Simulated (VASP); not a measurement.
The system is Cu3O2.

```
Cu O
1.0
    -2.02298    2.02298    3.67362
     2.02298   -2.02298    3.67362
     2.02298    2.02298   -3.67362
Cu O
3 2
Cartesian
  0.0000 0.0000 0.0000
  0.0000 2.0230 1.8368
  2.0230 0.0000 1.8368
  0.0000 2.0230 0.0000
  2.0230 0.0000 0.0000
```

Base run:

```yaml
Program: VASP 6.6.1
Functional: PBE
Potentials_or_basis: VASP PAW PBE potentials, release 64 (Cu, O)
Cutoff: 520 eV
k_mesh: 9 × 9 × 9
Occupations: fermi-dirac, width 0.05 eV
Spin: no spin polarisation
Hubbard_terms: Cu d U = 1.0 eV
```

Its results: band gap on the k mesh zero (an odd number of electrons rules out a gap without spin polarisation); pressure 1.1 GPa.

Task: After a change of settings the same cell gave: band gap on the k mesh zero (an odd number of electrons rules out a gap without spin polarisation); pressure -1.2 GPa. Which change was it?
A. hubbard terms from Cu d U = 1.0 eV to Cu d U = 6.0 eV
B. hubbard terms from Cu d U = 1.0 eV to Cu d U = 8.0 eV; further incar settings from ALGO = Normal; EDIFF = 1e-06; NBANDS = 30 to ALGO = Normal; EDIFF = 1e-07; NBANDS = 30
C. functional from PBE to r2SCAN; hubbard terms from Cu d U = 1.0 eV to none

Result: A.

Caveats: U without spin polarisation on a metal has little footing.

Wall-clock times with 5 atoms in the input: PBE+U single point (3 runs), 2.3 to 2.6 min each on one MPI rank of Intel Xeon 8481C; r2SCAN single point, 11 min on one MPI rank of AMD EPYC 7R13 (Zen 3). Launch command: `mpirun -np 1 vasp_std > vasp.out`. The times give a sense of scale, and aren't a controlled comparison. The hosts were shared with other jobs, which can slow a run.
